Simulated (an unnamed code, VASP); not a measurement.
# Ta2N: VASP beside the unnamed code

```
CELL_PARAMETERS angstrom
3.27377 0.00000 0.00000
-1.63689 2.83517 0.00000
0.00000 0.00000 4.38060
ATOMIC_POSITIONS crystal
Ta 0.66667 0.33333 0.74491
Ta 0.33333 0.66667 0.25509
N 0.00000 0.00000 0.00000
```

Alike in both runs: task single point; functional PBE; k mesh 18 × 18 × 12; occupations gaussian, width 0.15 eV; no spin polarisation.

```csv
,VASP,unnamed code
version,VASP 6.6.1,unnamed code
potentials or method,"VASP PAW PBE potentials, release 64 (Ta_pv, N)","scalar-relativistic, plane waves, PAW"
plane-wave cutoff (eV),520,420
valence electrons in the cell,27,31
```

```tsv
	VASP	unnamed code	unnamed code less VASP
gap on the k mesh at the Fermi level (eV)	none	none	-
pressure (GPa)	3.3	2.9	-0.44
traceless stress, the component that is largest in VASP (GPa)	27.66	27.79	+0.122
rms of the force components (eV/Å)	0.574	0.598	+0.0242
```

Atom by atom the forces differ by 0.024 eV/Å (rms over components). A gap of «none» marks a metal or a gap that the smearing closes. VASP's potentials hold 27 valence electrons a cell and the unnamed code's 31, so a difference there can come from the potentials and not from the codes.

Neither program's run includes spin-orbit coupling.

Run times:

- unnamed code: 18 s of wall time on 1 thread of an Intel Xeon Platinum 8259CL (Skylake/Cascade Lake), started by `dft run input.yaml --threads 1 --pin off --max-ram 2560MiB --backend cpu --events-out ev --progress --plain --runs-dir out`.

Each run was timed once on a host shared with other jobs, which can slow it. A time includes anything else that the run computed. The unnamed code was a development build.
